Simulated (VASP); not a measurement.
HC2:

```
CELL_PARAMETERS angstrom
2.96330 0.00000 0.00000
-1.48165 2.56629 0.00000
0.00000 0.00000 3.99290
ATOMIC_POSITIONS crystal
H 0.00000 0.00000 0.00000
C 0.00000 0.00000 0.65898
C 0.00000 0.00000 0.34102
```

The cell was generated, and may not be a known phase.

* Program: VASP 6.6.1
* Task: relaxation of cell and atoms
* Functional: PBE
* Dispersion: D3(BJ)
* Potentials or basis: VASP PAW PBE potentials, release 64 (H, C)
* Cutoff: 600 eV
* k mesh: 18 × 18 × 12
* Occupations: gaussian, width 0.1 eV
* Spin: no spin polarisation

At the start: pressure 0.2 GPa; volume 10.12 Å³/atom.

Question: Where does the relaxation end?

Answer: Over 14 steps the energy falls by 2.5 meV/atom and the volume is 9.61 Å³/atom (-5.0 %); space group P6/mmm (No. 191, to 0.1 Å) before and after.

The path:
| step | energy change (eV) | largest force (eV/Å) | pressure (GPa) | volume (Å³) |
| --- | --- | --- | --- | --- |
| 1 | 0.0000 | 0.0838 | 0.18 | 30.36 |
| 2 | 0.0038 | 0.8961 | -2.30 | 30.41 |
| 3 | -0.0006 | 0.1898 | -0.50 | 30.38 |
| 4 | -0.0020 | 0.0781 | -0.78 | 30.34 |
| 5 | -0.0026 | 0.0409 | -1.07 | 30.30 |
| 6 | -0.0036 | 0.0647 | -0.91 | 30.13 |
| 7 | -0.0059 | 0.1367 | -0.42 | 29.63 |
| 8 | -0.0069 | 0.2798 | 0.65 | 28.63 |
| 9 | -0.0072 | 0.2326 | 0.28 | 28.96 |
| 10 | -0.0075 | 0.0360 | -0.13 | 28.85 |
| 11 | -0.0076 | 0.0030 | -0.07 | 28.87 |
| 12 | -0.0076 | 0.0017 | -0.08 | 28.86 |
| 13 | -0.0076 | 0.0017 | -0.06 | 28.86 |
| 14 | -0.0076 | 0.0016 | -0.01 | 28.84 |

Final structure:
```
H C
1.0
     2.87379    0.00000    0.00000
    -1.43689    2.48877    0.00000
     0.00000    0.00000    4.03222
H C
1 2
Cartesian
  2.8738 0.0000 0.0000
  2.8738 0.0000 2.6546
  0.0000 0.0000 1.3776
```

Caveat: an odd number of electrons without spin polarisation forces a metal; a magnetic or distorted state may lie lower.

Time and hardware: the PBE+D3(BJ) cell relaxation behind this (3 atoms in its input) took 7.2 min on one MPI rank of Intel Xeon (Emerald Rapids). The command was `mpirun -np 1 vasp_std > vasp.out`. The host was shared with other jobs.
